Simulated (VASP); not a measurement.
Input of a VASP 6.6.1 run:

Contents of INCAR:

```
SYSTEM = ZnS
PREC = Accurate ; ENCUT = 500
EDIFF = 1E-6 ; ISMEAR = 0
SIGMA = 0.1 ; LREAL = .False.
LASPH = .True. ; NELM = 120
ALGO = Normal ; ISIF = 2
LWAVE = .False. ; LCHARG = .True.
GGA = CA ; LELF = .True.
LVHAR = .True. ; NBANDS = 16
GGA_COMPAT = .False.
```

KPOINTS

```
regular mesh
0
Gamma
  6 6 6
  0 0 0
```

POSCAR

```
ZnS
1.0
    0.0000000000      2.6850000000      2.6850000000
    2.6850000000      0.0000000000      2.6850000000
    2.6850000000      2.6850000000      0.0000000000
Zn S
1 1
Direct
    0.0000000000      0.0000000000      0.0000000000
    0.2500000000      0.2500000000      0.2500000000
```

Potentials or basis: VASP PAW LDA potentials, release 64 (Zn, S).

The run is started by

```console
$ cat potpaw_LDA.64/Zn/POTCAR potpaw_LDA.64/S/POTCAR > POTCAR
$ mpirun -np 1 vasp_std > vasp.out
```

(1) Estimate the pressure.

(2) Estimate the band gap on the k mesh.

Answers

(1) -3.0 GPa.

(2) 1.97 eV.

Caveat: the cell stands under tension.

Run time: the LDA single point behind this (2 atoms in its input) needed 7 s of wall time on one MPI rank of Intel Xeon 8481C. The host was shared with other jobs.
